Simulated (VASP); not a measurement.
# Si (Pm-3n) in VASP: a series of runs

The runs below take Si through single point, relaxation of cell and atoms, with r2SCAN.

Everything below comes from runs of VASP 6.6.1. Logs are shortened: lines on timing, memory, paths and dates and some standing lists are left out, and cuts for length are marked.

### Step 1. The cell of the first run

Symmetry: Pm-3n, No. 223, cubic system. The conventional cell has a = 4.846 Å, b = 4.846 Å, c = 4.846 Å, α = 90.00°, β = 90.00°, γ = 90.00°. Within 3.6 Å of Si (site symmetry m-3) lie 12 Si at 2.71 Å. Si (site symmetry -4m2) has 14 Si at 2.42 to 2.97 Å within 3.2 Å.

### Step 2. Single point, r2SCAN

POSCAR reads:

```
Si
1.0
    4.8456591481      0.0000000000      0.0000000000
    0.0000000000      4.8456591481      0.0000000000
    0.0000000000      0.0000000000      4.8456591481
Si
8
Direct
    0.5000000000      0.5000000000      0.5000000000
    0.0000000000      0.0000000000      0.0000000000
    0.2500000000      0.0000000000      0.5000000000
    0.5000000000      0.2500000000      0.0000000000
    0.5000000000      0.7500000000      0.0000000000
    0.7500000000      0.0000000000      0.5000000000
    0.0000000000      0.5000000000      0.7500000000
    0.0000000000      0.5000000000      0.2500000000
```

INCAR.step1 reads:

```
PREC = Accurate
ENCUT = 520
ISMEAR = 0
SIGMA = 0.1
LREAL = False
LASPH = True
NELM = 100
NBANDS = 26
GGA = PE
ALGO = Normal
EDIFF = 1E-4
LWAVE = True
LCHARG = False
```

INCAR.step2 reads:

```
PREC = Accurate
ENCUT = 520
EDIFF = 1E-6
ISMEAR = 0
SIGMA = 0.1
LREAL = False
LASPH = True
NELM = 100
ALGO = Normal
ISIF = 2
LWAVE = False
LCHARG = True
METAGGA = R2SCAN
LMIXTAU = True
LELF = True
LVHAR = True
NBANDS = 26
ISTART = 1
```

KPOINTS reads:

```
Automatic mesh
0
Gamma
  4 4 4
```

Potentials or basis: VASP PAW PBE potentials, release 64 (Si).

The run is started by

```bash
$ cat potpaw_PBE.64/Si/POTCAR > POTCAR
$ cp INCAR.step1 INCAR
$ mpirun -np 1 vasp_std > vasp.out
$ cp INCAR.step2 INCAR
$ mpirun -np 1 vasp_std > vasp.out
```

OUTCAR:

```text
PREC = Accurate
   ENCUT = 520
   EDIFF = 1E-6
   ISMEAR = 0
   LREAL = False
   LASPH = True
   NELM = 100
   ISIF = 2
   METAGGA = R2SCAN
   ISTART = 1

 ion  position               nearest neighbor table
   1  0.500  0.500  0.500-   3 2.71   4 2.71   5 2.71   6 2.71   7 2.71   8 2.71   4 2.71   5 2.71
                             3 2.71   6 2.71   7 2.71   8 2.71
   2  0.000  0.000  0.000-   3 2.71   4 2.71   5 2.71   6 2.71   7 2.71   8 2.71   3 2.71   6 2.71
                             7 2.71   8 2.71   4 2.71   5 2.71
   3  0.250  0.000  0.500-   6 2.42   6 2.42   1 2.71   2 2.71   1 2.71   2 2.71   8 2.97   5 2.97
                             4 2.97   5 2.97   4 2.97   7 2.97   8 2.97   7 2.97
   4  0.500  0.250  0.000-   5 2.42   5 2.42   1 2.71   1 2.71   2 2.71   2 2.71   8 2.97   3 2.97
                             3 2.97   6 2.97   6 2.97   7 2.97   7 2.97   8 2.97
   5  0.500  0.750  0.000-   4 2.42   4 2.42   1 2.71   1 2.71   2 2.71   2 2.71   8 2.97   3 2.97
                             3 2.97   6 2.97   6 2.97   7 2.97   7 2.97   8 2.97
   6  0.750  0.000  0.500-   3 2.42   3 2.42   1 2.71   2 2.71   1 2.71   2 2.71   8 2.97   4 2.97
                             4 2.97   5 2.97   5 2.97   7 2.97   8 2.97   7 2.97
   7  0.000  0.500  0.750-   8 2.42   8 2.42   1 2.71   2 2.71   2 2.71   1 2.71   3 2.97   4 2.97
                             5 2.97   3 2.97   6 2.97   6 2.97   4 2.97   5 2.97
   8  0.000  0.500  0.250-   7 2.42   7 2.42   1 2.71   2 2.71   2 2.71   1 2.71   3 2.97   4 2.97
                             5 2.97   3 2.97   6 2.97   6 2.97   4 2.97   5 2.97

  LATTYP: Found a simple cubic cell.
 ALAT       =     4.8456591481

  Lattice vectors:

 A1 = (   4.8456591481,   0.0000000000,   0.0000000000)
 A2 = (   0.0000000000,   4.8456591481,   0.0000000000)
 A3 = (   0.0000000000,   0.0000000000,   4.8456591481)

Analysis of symmetry for initial positions (statically):
=====================================================================
 Subroutine PRICEL returns:
 Original cell was already a primitive cell.

 Routine SETGRP: Setting up the symmetry group for a
 simple cubic supercell.

 Subroutine GETGRP returns: Found 48 space group operations
 (whereof 24 operations were pure point group operations)
 out of a pool of 48 trial point group operations.

The static configuration has the point symmetry T_h .
 The point group associated with its full space group is O_h .

Analysis of symmetry for dynamics (positions and initial velocities):
=====================================================================
 Subroutine PRICEL returns:
 Original cell was already a primitive cell.

 Routine SETGRP: Setting up the symmetry group for a
 simple cubic supercell.

 Subroutine GETGRP returns: Found 48 space group operations
[... 112 lines left out ...]
   NELECT =      32.0000    total number of electrons
   NUPDOWN=      -1.0000    fix difference up-down
   EMIN   =  10.00;   EMAX   =-10.00  energy-range for DOS
   EFERMI =   0.00;   METHOD = LEGACY
   ISMEAR =     0;   SIGMA  =   0.10  broadening in eV -4-tet -1-fermi 0-gaus
   EFERMI_NEDOS =   21; number of points for ismear=-14 and -15
   IALGO  =     38    algorithm
   IMIX   =      4    mixing-type and parameters
     AMIX     =   0.40;   BMIX     =  1.00
     AMIX_MAG =   1.60;   BMIX_MAG =  1.00
  volume/ion in A,a.u.               =      14.22        95.98
  Fermi-wavevector in a.u.,A,eV,Ry     =   1.072602  2.026924 15.653165  1.150475
  Thomas-Fermi vector in A             =   2.208377
   LORBIT       =      0    0 simple, 1 ext, 2 COOP (PROOUT), +10 PAW based schemes
   METAGGA = R2SCAN    functional components
   LHFCALC =     F    Hartree Fock is set to
   AEXX    =    0.0000 exact exchange contribution
   IVDW    =     0    specifies the selected vdW correction
   LEPSILON=     F    determine dielectric tensor
   LRPA    =     F    only Hartree local field effects (RPA)
 non-spin polarized calculation
 Gauss-broadening in eV      SIGMA  =   0.10
  energy-cutoff  :      520.00
  volume of cell :      113.78
 maximum number of plane-waves:      3112
   NGX = 19   NGY = 19   NGZ = 19

 number of electron      32.0000008 magnetization

 Free energy of the ion-electron system (eV)
  ---------------------------------------------------
  ext. energy  EPLUGINS =         0.00000000
  ---------------------------------------------------
  free energy    TOTEN  =       -63.52382862 eV

  energy without entropy =      -63.51261465  energy(sigma->0) =      -63.51822164

 E-fermi :  10.4368     XC(G=0): -12.0783

 val. band max:       10.3559651009   @ k =   0.5000   0.2500   0.2500
 cond. band min:      10.5978064024   @ k =   0.5000   0.5000   0.0000
 fundamental gap:      0.2418413015
 Fermi energy:        10.4368423215

 k-point     1 :       0.0000    0.0000    0.0000
  band No.  band energies     occupation
      1      -5.1494      2.00000
      2       0.8653      2.00000
      3       0.8653      2.00000
      4       0.8994      2.00000
      5       1.8455      2.00000
      6       1.8455      2.00000
[... 279 lines left out ...]
     25      12.9143      0.00000
     26      12.9143      0.00000

------------------------ aborting loop because EDIFF is reached ----------------------------------------

  FORCE on cell =-STRESS in cart. coord.  units (eV):
  Direction    XX          YY          ZZ          XY          YZ          ZX
  --------------------------------------------------------------------------------------
  -------------------------------------------------------------------------------------
  Total        0.0380856      0.0380856      0.0380856      0.0000000     -0.0000000     -0.0000000
  in kB        0.5363058      0.5363058      0.5363058      0.0000000     -0.0000000     -0.0000000
  external PRESSURE =       0.5363058 kB  Pullay stress =       0.0000000 kB

 VOLUME and BASIS-vectors are now :
 -----------------------------------------------------------------------------
  energy-cutoff  :      520.00
  volume of cell :      113.78
      direct lattice vectors                 reciprocal lattice vectors
     4.845659148  0.000000000  0.000000000     0.206370273  0.000000000  0.000000000
     0.000000000  4.845659148  0.000000000     0.000000000  0.206370273  0.000000000
     0.000000000  0.000000000  4.845659148     0.000000000  0.000000000  0.206370273

 POSITION                                       TOTAL-FORCE (eV/Angst)
 -----------------------------------------------------------------------------------
      2.42283      2.42283      2.42283         0.000000      0.000000     -0.000000
      0.00000      0.00000      0.00000         0.000000      0.000000     -0.000000
      1.21141      0.00000      2.42283         0.000000     -0.000000     -0.000000
      2.42283      1.21141      0.00000        -0.000000      0.000000      0.000000
      2.42283      3.63424      0.00000        -0.000000      0.000000      0.000000
      3.63424      0.00000      2.42283        -0.000000     -0.000000      0.000000
      0.00000      2.42283      3.63424         0.000000     -0.000000     -0.000000
      0.00000      2.42283      1.21141         0.000000      0.000000      0.000000
 -----------------------------------------------------------------------------------
    total drift:                               -0.000000     -0.000000     -0.000000

  FREE ENERGIE OF THE ION-ELECTRON SYSTEM (eV)
  ---------------------------------------------------
  free  energy   TOTEN  =       -63.5238286230 eV

  energy  without entropy=      -63.5126146493  energy(sigma->0) =      -63.51822164
```

OUTCAR.step1:

```text
PREC = Accurate
   ENCUT = 520
   ISMEAR = 0
   LREAL = False
   LASPH = True
[... 526 lines left out ...]
      2.42283      3.63424      0.00000         0.000000      0.000000      0.000000
      3.63424      0.00000      2.42283        -0.000000      0.000000      0.000000
      0.00000      2.42283      3.63424         0.000000      0.000000      0.000000
      0.00000      2.42283      1.21141         0.000000     -0.000000     -0.000000
 -----------------------------------------------------------------------------------
    total drift:                               -0.000000     -0.000000     -0.000000

  FREE ENERGIE OF THE ION-ELECTRON SYSTEM (eV)
  ---------------------------------------------------
  free  energy   TOTEN  =       -38.4606619873 eV

  energy  without entropy=      -38.4486850510  energy(sigma->0) =      -38.45467352
```

OSZICAR.step1:

```text
N       E                     dE             d eps       ncg     rms          rms(c)
DAV:   1     0.537004393407E+02    0.53700E+02   -0.12661E+04   520   0.104E+03
DAV:   2    -0.346933872477E+02   -0.88394E+02   -0.81928E+02   646   0.151E+02
DAV:   3    -0.386498826329E+02   -0.39565E+01   -0.37797E+01   632   0.265E+01
DAV:   4    -0.386866839739E+02   -0.36801E-01   -0.36702E-01   652   0.319E+00
DAV:   5    -0.386870162460E+02   -0.33227E-03   -0.33207E-03   660   0.253E-01    0.808E+00
DAV:   6    -0.385403150288E+02    0.14670E+00   -0.38881E-02   638   0.844E-01    0.448E+00
DAV:   7    -0.384612054980E+02    0.79110E-01   -0.74175E-02   630   0.114E+00    0.288E-01
DAV:   8    -0.384607158157E+02    0.48968E-03   -0.32675E-03   648   0.284E-01    0.918E-02
DAV:   9    -0.384606619873E+02    0.53828E-04   -0.11786E-04   424   0.536E-02
   1 F= -.38460662E+02 E0= -.38454674E+02  d E =-.119769E-01
```

It took 2.7 min on 1 thread of AMD EPYC 7R13, shared host; peak memory 0.18 GiB.

Results:

| Item | Value |
| --- | --- |
| Free energy | -63.5238 eV |
| Pressure | 0.1 GPa |
| Band gap on the k mesh | zero (bands 16 and 17 overlap by 3.23 eV) |

Levels at points of the mesh, in eV from the Fermi level:
| k point | band 12 | band 13 | band 14 | band 15 | band 16 | band 17 | band 18 | band 19 | band 20 | band 21 |
| --- | --- | --- | --- | --- | --- | --- | --- | --- | --- | --- |
| (0.00, 0.00, 0.00) | -3.21 | -2.63 | -2.11 | -2.11 | -2.11 | -1.79 | -1.79 | -1.79 | 1.25 | 3.33 |
| (0.50, 0.00, 0.00) | -2.41 | -1.17 | -1.17 | -1.02 | -1.02 | -0.94 | -0.94 | -0.24 | -0.24 | 3.86 |
| (0.50, 0.50, 0.00) | -5.06 | 0.16 | 0.28 | 0.35 | 0.35 | 0.39 | 0.39 | 0.39 | 0.56 | 4.17 |
| (0.50, 0.50, 0.50) | 1.28 | 1.28 | 1.28 | 1.44 | 1.44 | 1.44 | 1.44 | 1.80 | 1.80 | 1.80 |

Caveat: the PAW data sets were made with another functional, which shifts forces and pressure a little.

(Part 1 of 3 ends here.)

The gap in the log of VASP goes by the Fermi energy; the results here count the filled bands.